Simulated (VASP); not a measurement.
Input of a VASP 6.6.1 run:

The input POSCAR:

```
GaSb
1.0
    0.0000000000      3.1069206327      3.1069206327
    3.1069206327      0.0000000000      3.1069206327
    3.1069206327      3.1069206327      0.0000000000
Ga Sb
1 1
Direct
    0.0000000000      0.0000000000      0.0000000000
    0.2500000000      0.2500000000      0.2500000000
```

The input INCAR.step1:

```
PREC = Accurate
ENCUT = 550
ISMEAR = 0
SIGMA = 0.1
LREAL = False
LASPH = True
NELM = 120
NBANDS = 16
GGA = PE
ALGO = Normal
EDIFF = 1E-5
LWAVE = True
LCHARG = False
GGA_COMPAT = False
```

INCAR.step2

```
PREC = Accurate
ENCUT = 550
EDIFF = 1E-6
ISMEAR = 0
SIGMA = 0.1
LREAL = False
LASPH = True
NELM = 120
ALGO = Normal
ISIF = 2
LWAVE = False
LCHARG = False
METAGGA = R2SCAN
LMIXTAU = True
NBANDS = 16
ISTART = 1
GGA_COMPAT = False
```

File KPOINTS:

```
regular mesh
0
Gamma
  12 12 12
```

Potentials or basis: VASP PAW PBE potentials, release 64 (Ga_d, Sb).

The run is started by

```bash
$ cat potpaw_PBE.64/Ga_d/POTCAR potpaw_PBE.64/Sb/POTCAR > POTCAR
$ cp INCAR.step1 INCAR
$ mpirun -np 1 vasp_std > vasp.out
$ cp INCAR.step2 INCAR
$ mpirun -np 1 vasp_std > vasp.out
```

Question: Predict the pressure.

Answer: -1.9 GPa.

Question: What does it give for the band gap on the k mesh?

Answer: 0.10 eV.

Caveat: semilocal functionals underestimate gaps, and a narrow one can read as zero; the PAW data sets were made with another functional, which shifts forces and pressure a little; spin-orbit coupling is left out, which moves the levels of the heavy elements. A k mesh can miss the band edges.

Run time: the r2SCAN single point behind this (2 atoms in its input) took 6.9 min of wall time on one MPI rank of virtual AMD Turin. The host was shared, so the time is rough.
